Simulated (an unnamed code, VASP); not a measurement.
## Zr3H: VASP beside the unnamed code

```xyz
8
Lattice="-0.0057 -0.0006 5.2351 5.5085 0.2027 -0.0062 -2.5742 4.8741 -0.0016" Properties=species:S:1:pos:R:3 pbc="T T T"
Zr    1.8386    3.1802   -0.0041
Zr    3.7405    0.2514    2.5662
Zr   -1.6531    3.3675    2.6632
Zr    1.0136    1.7591    2.6152
Zr   -0.9987    1.3717   -0.0421
Zr    1.6865   -0.1795    0.0424
H     0.2499    3.5058    1.4900
H     2.9111    1.9727    3.7337
```

Change from the starting cell: cell x1, atoms moved at random (sigma 0.15 Å) and cell strained at random (1.5 %), then relaxed without symmetry.

Alike in both runs: functional PBE; k mesh 4 × 6 × 6; occupations gaussian, width 0.2 eV; no spin polarisation.

The unnamed code relaxed the structure, and its values are those at the end. VASP's run is a single point on that final structure, the one shown.

```csv
,VASP,unnamed code
version,VASP 6.6.1,unnamed code
potentials or method,"VASP PAW PBE potentials, release 64 (Zr_sv, H)","scalar-relativistic, plane waves, PAW"
plane-wave cutoff (eV),520,420
valence electrons in the cell,74,74
```

|  | VASP | unnamed code | unnamed code less VASP |
| --- | --- | --- | --- |
| gap on the k mesh at the Fermi level (eV) | none | none | - |
| pressure (GPa) | 0.0 | 0.0 | -0.01 |

A gap of «none» marks a metal or a gap that the smearing closes. With one functional, cell and mesh, what is left measures potentials, basis and numerics.

How long it took:

- unnamed code: 286 s of wall time on 1 thread of an Intel Xeon 6975P-C (Granite Rapids), started by `dft run input.yaml --threads 1 --pin off --max-ram 2560MiB --backend cpu --events-out ev --progress --plain --runs-dir out`.

Each run was timed once on a shared host, so it is rough. The unnamed code's time covers its whole relaxation, of 11 steps. The unnamed code was a development build. These times show the scale of the cost.
